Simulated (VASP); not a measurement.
## SnTe (wurtzite type): single point with PBE

Crystal: SnTe (wurtzite type).

```xyz
4
Lattice="5.4356 0.0000 0.0000 -2.7178 4.7074 0.0000 0.0000 0.0000 6.5333" Properties=species:S:1:pos:R:3 pbc="T T T"
Sn    0.0000    3.1382   -0.2996
Sn    2.7178    1.5691    2.9671
Te    0.0000    3.1382    2.7561
Te    2.7178    1.5691    6.0227
```

```yaml
Program: VASP 6.6.1
Task: single point
Functional: PBE
Potentials_or_basis: VASP PAW PBE potentials, release 64 (Sn_d, Te)
Cutoff: 400 eV
k_mesh: 9 × 9 × 5
Occupations: fermi-dirac, width 0.05 eV
Spin: no spin polarisation
Dipole_correction: no
k_mesh_for_the_DOS: 14 × 14 × 8
Occupations_for_the_DOS: tetrahedron
Further_INCAR_settings: ALGO = Normal; EDIFF = 1e-06
```

| Property | Result |
| --- | --- |
| Valence electrons inside the program's atomic spheres | Sn 12.06; Te 3.37 |

Levels at points of the mesh, in eV from the valence-band top:
```tsv
k point	band 17	band 18	band 19	band 20	band 21	band 22	band 23	band 24
(0.00, 0.00, 0.00)	-3.16	-1.83	-1.83	-1.82	0.76	0.76	2.37	2.37
(0.50, 0.00, 0.00)	-2.96	-2.21	-2.06	-0.51	1.87	2.67	3.18	3.71
(0.00, 0.00, 0.50)	-2.57	-2.57	-1.46	-1.46	1.30	1.30	1.30	1.30
(0.50, 0.00, 0.50)	-1.91	-1.91	-0.75	-0.75	0.89	0.89	2.47	2.47
```

Run time: 7.7 min on 1 thread of Intel Xeon 8259CL, with other jobs on the host, peak memory 0.43 GiB.

Caveat: spin-orbit coupling is left out, which moves the levels of the heavy elements.
